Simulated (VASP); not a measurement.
# PbO2 in VASP: single point with PBE

Aim: the single point of PbO2 with PBE.

All numbers are computed with VASP 6.6.1; they aren't measurements. Logs are shortened: lines on timing, memory, paths and dates and some standing lists are left out, and cuts for length are marked.

### Step 1. The cell of the first run

The cell holds a slab with vacuum, 3 atoms: a = 3.369 Å, b = 3.369 Å, c = 28.789 Å, α = 90.00°, β = 90.00°, γ = 120.00°.

### Step 2. Single point, PBE

File INCAR:

```
SYSTEM = PbO2
PREC     = Accurate       ! precision mode
ENCUT    = 520            ! plane-wave cutoff, eV
EDIFF    = 1E-7           ! SCF threshold, eV
ISMEAR   = -1             ! smearing method
SIGMA    = 0.02           ! smearing width, eV
LREAL    = .FALSE.        ! projectors in reciprocal space
LASPH    = .TRUE.         ! aspherical terms in the spheres
NELM     = 80             ! most SCF steps
ALGO     = Normal         ! electronic algorithm
ISIF     = 2              ! what is computed and relaxed
LWAVE    = .FALSE.        ! write WAVECAR
LCHARG   = .FALSE.        ! write CHGCAR
LDIPOL   = .TRUE.       
IDIPOL   = 3            
DIPOL    = 0.5 0.5 0.313
GGA      = PE             ! functional
NBANDS   = 20             ! bands
```

File KPOINTS:

```
Automatic mesh
0
G
  12 12 1
  0 0 0
```

File POSCAR:

```
PbO2
1.0
    3.3690068100      0.0000000000      0.0000000000
   -1.6845034050      2.9176454830      0.0000000000
    0.0000000000      0.0000000000     28.7887581544
Pb O
1 2
Direct
    0.0000000000      0.0000000000      0.3126220295
    0.3333333333      0.6666666667      0.3487509982
    0.6666666667      0.3333333333      0.2764930607
```

Potentials or basis: VASP PAW PBE potentials, release 64 (Pb_d, O).

Started as:

```
> cat potpaw_PBE.64/Pb_d/POTCAR potpaw_PBE.64/O/POTCAR > POTCAR
> mpirun -np 1 vasp_std > vasp.out
```

OUTCAR:

```text
SYSTEM = PbO2
   PREC = Accurate
   ENCUT = 520
   EDIFF = 1E-7
   ISMEAR = -1
   LREAL = .FALSE.
   LASPH = .TRUE.
   NELM = 80
   ISIF = 2
   GGA = PE

 ion  position               nearest neighbor table
   1  0.000  0.000  0.313-   2 2.21   2 2.21   2 2.21   3 2.21   3 2.21   3 2.21
   2  0.333  0.667  0.349-   1 2.21   1 2.21   1 2.21
   3  0.667  0.333  0.276-   1 2.21   1 2.21   1 2.21

  LATTYP: Found a hexagonal cell.
 ALAT       =     3.3690068100
 C/A-ratio  =     8.5451765989

  Lattice vectors:

 A1 = (   3.3690068100,   0.0000000000,   0.0000000000)
 A2 = (  -1.6845034050,   2.9176454830,   0.0000000000)
 A3 = (   0.0000000000,   0.0000000000,  28.7887581544)

Analysis of symmetry for initial positions (statically):
=====================================================================
 Subroutine PRICEL returns:
 Original cell was already a primitive cell.

 Routine SETGRP: Setting up the symmetry group for a
 hexagonal supercell.

 Subroutine GETGRP returns: Found 12 space group operations
 (whereof  6 operations were pure point group operations)
 out of a pool of 24 trial point group operations.

The static configuration has the point symmetry C_3v.
 The point group associated with its full space group is D_3d.

Analysis of symmetry for dynamics (positions and initial velocities):
=====================================================================
 Subroutine PRICEL returns:
 Original cell was already a primitive cell.

 Routine SETGRP: Setting up the symmetry group for a
 hexagonal supercell.

 Subroutine GETGRP returns: Found 12 space group operations
 (whereof  6 operations were pure point group operations)
 out of a pool of 24 trial point group operations.

The dynamic configuration has the point symmetry C_3v.
 The point group associated with its full space group is D_3d.

 Subroutine INISYM returns: Found 12 space group operations
 (whereof  6 operations are pure point group operations),
 and found     1 'primitive' translations

----------------------------------------------------------------------------------------

                                     Primitive cell

  volume of cell :     282.9810

  direct lattice vectors                    reciprocal lattice vectors
     3.369006810  0.000000000  0.000000000     0.296823383  0.171371060  0.000000000
    -1.684503405  2.917645483  0.000000000     0.000000000  0.342742121  0.000000000
     0.000000000  0.000000000 28.788758154     0.000000000  0.000000000  0.034735781

  length of vectors
     3.369006810  3.369006810 28.788758154     0.342742121  0.342742121  0.034735781

  position of ions in fractional coordinates (direct lattice)
     0.000000000  0.000000000  0.312622029
     0.333333333  0.666666667  0.348750998
     0.666666667  0.333333333  0.276493061

  ion indices of the primitive-cell ions
   primitive index   ion index
                 1           1
                 2           2
                 3           3

----------------------------------------------------------------------------------------

 KPOINTS: Automatic mesh

Automatic generation of k-mesh.
 Grid dimensions read from file:
 generate k-points for:   12   12    1

 Generating k-lattice:

  Cartesian coordinates                     Fractional coordinates (reciprocal lattice)
     0.024735282  0.014280922  0.000000000     0.083333333  0.000000000  0.000000000
     0.000000000  0.028561843  0.000000000     0.000000000  0.083333333  0.000000000
     0.000000000  0.000000000  0.034735781     0.000000000  0.000000000  1.000000000

  Length of vectors
     0.028561843  0.028561843  0.034735781

  Shift w.r.t. Gamma in fractional coordinates (k-lattice)
     0.000000000  0.000000000  0.000000000

 Subroutine IBZKPT returns following result:
 ===========================================

 Found     19 irreducible k-points:

 Following reciprocal coordinates:
            Coordinates               Weight
  0.000000  0.000000  0.000000      1.000000
  0.083333  0.000000  0.000000      6.000000
  0.166667  0.000000  0.000000      6.000000
  0.250000  0.000000  0.000000      6.000000
  0.333333  0.000000  0.000000      6.000000
  0.416667  0.000000  0.000000      6.000000
[... 11 lines left out ...]
  0.333333  0.250000  0.000000     12.000000
  0.333333  0.333333  0.000000      2.000000
   k-points           NKPTS =     19   k-points in BZ     NKDIM =     19   number of bands    NBANDS=     20
   number of dos      NEDOS =    301   number of ions     NIONS =      3
   total plane-waves  NPLWV = 169344
   dimension x,y,z NGX =    28 NGY =   28 NGZ =  216
   dimension x,y,z NGXF=    56 NGYF=   56 NGZF=  432
   ions per type =               1   2
   NGX,Y,Z   is equivalent  to a cutoff of  13.82, 13.82, 12.47 a.u.
   NGXF,Y,Z  is equivalent  to a cutoff of  27.63, 27.63, 24.95 a.u.
 SYSTEM =  PbO2
   PREC   = accura    normal or accurate (medium, high low for compatibility)
   ISTART =      0    job   : 0-new  1-cont  2-samecut
   ICHARG =      2    charge: 1-file 2-atom 10-const
   ISPIN  =      1    spin polarized calculation?
   LNONCOLLINEAR =      F non collinear calculations
   LSORBIT =      F    spin-orbit coupling
   LASPH  =      T    aspherical Exc in radial PAW
   ENCUT  =  520.0 eV  38.22 Ry    6.18 a.u.   6.26  6.26 53.53*2*pi/ulx,y,z
   NELM   =     80;   NELMIN=  2; NELMDL= -5     # of ELM steps
   EDIFF  = 0.1E-06   stopping-criterion for ELM
   LREAL  =      F    real-space projection
   EDIFFG = 0.1E-05   stopping-criterion for IOM
   NSW    =      0    number of steps for IOM
   IBRION =     -1    ionic relax: 0-MD 1-quasi-New 2-CG
   NFREE  =      0    steps in history (QN), initial steepest desc. (CG)
   ISIF   =      2    stress and relaxation
   ISYM   =      2    0-nonsym 1-usesym 2-fastsym
   POTIM  = 0.5000    time-step for ionic-motion
   TEBEG  =    0.0;   TEEND  =   0.0 temperature during run
   PSTRESS=    0.0 pullay stress
   NELECT =      26.0000    total number of electrons
   NUPDOWN=      -1.0000    fix difference up-down
   EMIN   =  10.00;   EMAX   =-10.00  energy-range for DOS
   EFERMI =   0.00;   METHOD = LEGACY
   ISMEAR =    -1;   SIGMA  =   0.02  broadening in eV -4-tet -1-fermi 0-gaus
   EFERMI_NEDOS =   21; number of points for ismear=-14 and -15
   IALGO  =     38    algorithm
   IMIX   =      4    mixing-type and parameters
     AMIX     =   0.40;   BMIX     =  1.00
     AMIX_MAG =   1.60;   BMIX_MAG =  1.00
  volume/ion in A,a.u.               =      94.33       636.55
  Fermi-wavevector in a.u.,A,eV,Ry     =   0.738721  1.395979  7.424808  0.545708
  Thomas-Fermi vector in A             =   1.832711
   LORBIT       =      0    0 simple, 1 ext, 2 COOP (PROOUT), +10 PAW based schemes
   GGA     = PE    functional components
   LHFCALC =     F    Hartree Fock is set to
   AEXX    =    0.0000 exact exchange contribution
   IVDW    =     0    specifies the selected vdW correction
   LEPSILON=     F    determine dielectric tensor
   LRPA    =     F    only Hartree local field effects (RPA)
 non-spin polarized calculation
  energy-cutoff  :      520.00
  volume of cell :      282.98
 maximum number of plane-waves:      7644
 NGX is ok and might be reduce to    28
   NGX = 13   NGY = 13   NGZ =107

 dipolmoment           0.000000      0.000000      0.000000 electrons x Angstroem

 number of electron      26.0000013 magnetization

 dipolmoment           0.000000      0.000000     -0.000000 electrons x Angstroem

 Free energy of the ion-electron system (eV)
  ---------------------------------------------------
  ext. energy  EPLUGINS =         0.00000000
  ---------------------------------------------------
  free energy    TOTEN  =       -15.60168274 eV

  energy without entropy =      -15.60168274  energy(sigma->0) =      -15.60168274

 E-fermi :  -5.7761     XC(G=0):  -1.9408

 val. band max:       -6.2670153265   @ k =   0.4167   0.1667   0.0000
 cond. band min:      -4.8523959500   @ k =   0.0000   0.0000   0.0000
 fundamental gap:      1.4146193765
 Fermi energy:        -5.7761442490

 k-point     1 :       0.0000    0.0000    0.0000
  band No.  band energies     occupation
      1     -24.2160      2.00000
      2     -22.2520      2.00000
      3     -21.4453      2.00000
      4     -21.4453      2.00000
      5     -21.0980      2.00000
      6     -21.0726      2.00000
[... 12 lines left out ...]
     19       2.2589      0.00000
     20       2.6884      0.00000

 k-point     2 :       0.0833    0.0000    0.0000
  band No.  band energies     occupation
      1     -24.1456      2.00000
      2     -22.5320      2.00000
      3     -21.4199      2.00000
      4     -21.2355      2.00000
      5     -21.0927      2.00000
      6     -21.0752      2.00000
[... 12 lines left out ...]
     19       2.3827      0.00000
     20       2.7792      0.00000

 k-point     3 :       0.1667    0.0000    0.0000
  band No.  band energies     occupation
      1     -23.9551      2.00000
      2     -22.9502      2.00000
      3     -21.3545      2.00000
      4     -21.1955      2.00000
      5     -21.0769      2.00000
      6     -21.0757      2.00000
[... 12 lines left out ...]
     19       2.7540      0.00000
     20       2.9383      0.00000

 k-point     4 :       0.2500    0.0000    0.0000
  band No.  band energies     occupation
      1     -23.7597      2.00000
      2     -23.2158      2.00000
      3     -21.2849      2.00000
      4     -21.2327      2.00000
      5     -21.0561      2.00000
      6     -21.0515      2.00000
[... 12 lines left out ...]
     19       3.1357      0.00000
     20       3.3715      0.00000

 k-point     5 :       0.3333    0.0000    0.0000
  band No.  band energies     occupation
      1     -23.8302      2.00000
      2     -23.0790      2.00000
      3     -21.2845      2.00000
      4     -21.2533      2.00000
      5     -21.0300      2.00000
      6     -20.9932      2.00000
[... 12 lines left out ...]
     19       3.8627      0.00000
     20       4.2213      0.00000

 k-point     6 :       0.4167    0.0000    0.0000
  band No.  band energies     occupation
      1     -23.9721      2.00000
      2     -22.8169      2.00000
      3     -21.3342      2.00000
      4     -21.2503      2.00000
      5     -21.0174      2.00000
      6     -20.9243      2.00000
[... 12 lines left out ...]
     19       4.9288      0.00000
     20       5.2550      0.00000

 k-point     7 :       0.5000    0.0000    0.0000
  band No.  band energies     occupation
      1     -24.0263      2.00000
      2     -22.7019      2.00000
      3     -21.3571      2.00000
      4     -21.2516      2.00000
      5     -21.0139      2.00000
      6     -20.8959      2.00000
[... 12 lines left out ...]
     19       5.7060      0.00000
     20       5.9722      0.00000
[... 162 lines left out ...]
 k-point    15 :       0.3333    0.1667    0.0000
  band No.  band energies     occupation
      1     -23.8316      2.00000
      2     -23.1546      2.00000
      3     -21.2765      2.00000
      4     -21.1151      2.00000
      5     -21.0028      2.00000
      6     -20.6543      2.00000
[... 12 lines left out ...]
     19       4.9056      0.00000
     20       5.2973      0.00000

 k-point    16 :       0.4167    0.1667    0.0000
  band No.  band energies     occupation
      1     -23.8819      2.00000
      2     -23.0913      2.00000
      3     -21.2877      2.00000
      4     -21.0749      2.00000
      5     -21.0264      2.00000
      6     -20.5725      2.00000
[... 12 lines left out ...]
     19       5.7413      0.00000
     20       5.9226      0.00000

 k-point    17 :       0.2500    0.2500    0.0000
  band No.  band energies     occupation
      1     -23.6997      2.00000
      2     -23.3520      2.00000
      3     -21.2214      2.00000
      4     -21.1594      2.00000
      5     -20.9985      2.00000
      6     -20.5068      2.00000
[... 12 lines left out ...]
     19       4.7845      0.00000
     20       5.1768      0.00000

 k-point    18 :       0.3333    0.2500    0.0000
  band No.  band energies     occupation
      1     -23.7232      2.00000
      2     -23.3540      2.00000
      3     -21.2166      2.00000
      4     -21.1171      2.00000
      5     -21.0305      2.00000
      6     -20.2091      2.00000
[... 12 lines left out ...]
     19       5.5397      0.00000
     20       6.3753      0.00000

 k-point    19 :       0.3333    0.3333    0.0000
  band No.  band energies     occupation
      1     -23.5569      2.00000
      2     -23.5569      2.00000
      3     -21.1517      2.00000
      4     -21.1517      2.00000
      5     -21.0521      2.00000
      6     -19.7677      2.00000
[... 12 lines left out ...]
     19       5.9335      0.00000
     20       5.9336      0.00000

------------------------ aborting loop because EDIFF is reached ----------------------------------------

 vacuum level on the upper side and lower side of the slab       (xc-potential included)        -0.007        -0.007

  FORCE on cell =-STRESS in cart. coord.  units (eV):
  Direction    XX          YY          ZZ          XY          YZ          ZX
  --------------------------------------------------------------------------------------
  -------------------------------------------------------------------------------------
  Total        1.8998819      1.8998819      0.9435742     -0.0000000      0.0000000     -0.0000000
  in kB       10.7567194     10.7567194      5.3423127     -0.0000000      0.0000000     -0.0000000
  external PRESSURE =       8.9519172 kB  Pullay stress =       0.0000000 kB

 VOLUME and BASIS-vectors are now :
 -----------------------------------------------------------------------------
  energy-cutoff  :      520.00
  volume of cell :      282.98
      direct lattice vectors                 reciprocal lattice vectors
     3.369006810  0.000000000  0.000000000     0.296823383  0.171371060  0.000000000
    -1.684503405  2.917645483  0.000000000     0.000000000  0.342742121  0.000000000
     0.000000000  0.000000000 28.788758154     0.000000000  0.000000000  0.034735781

 POSITION                                       TOTAL-FORCE (eV/Angst)
 -----------------------------------------------------------------------------------
      0.00000      0.00000      9.00000         0.000000     -0.000000      0.000000
     -0.00000      1.94510     10.04011        -0.000000     -0.000000      0.481618
      1.68450      0.97255      7.95989        -0.000000      0.000000     -0.481618
 -----------------------------------------------------------------------------------
    total drift:                                0.000000      0.000000     -0.000030

  FREE ENERGIE OF THE ION-ELECTRON SYSTEM (eV)
  ---------------------------------------------------
  free  energy   TOTEN  =       -15.6016827394 eV

  energy  without entropy=      -15.6016827394  energy(sigma->0) =      -15.60168274

 vacuum level on the upper side and lower side of the slab         1.792         1.792
```

Wall time 1.8 min (1 thread of Intel Xeon 6975P-C (Granite Rapids), shared host); peak memory 0.45 GiB.

What came out:

- Free energy: -15.6017 eV
- Largest force: 0.482 eV/Å
- Band gap on the k mesh: 1.41 eV, indirect (least direct gap 1.74 eV)

Forces on the atoms (eV/Å):
```
Pb   0.000  0.000  0.000
O    0.000  0.000  0.482
O    0.000  0.000 -0.482
```

Levels at points of the mesh, in eV from the valence-band top:
| k point | band 10 | band 11 | band 12 | band 13 | band 14 | band 15 | band 16 | band 17 |
| --- | --- | --- | --- | --- | --- | --- | --- | --- |
| (0.00, 0.00, 0.00) | -1.24 | -0.62 | -0.32 | -0.32 | 1.41 | 5.34 | 7.77 | 7.89 |
| (0.50, 0.00, 0.00) | -2.68 | -1.14 | -0.13 | -0.03 | 3.56 | 6.91 | 9.49 | 10.98 |

Caveat: spin-orbit coupling is left out, which moves the levels of the heavy elements.
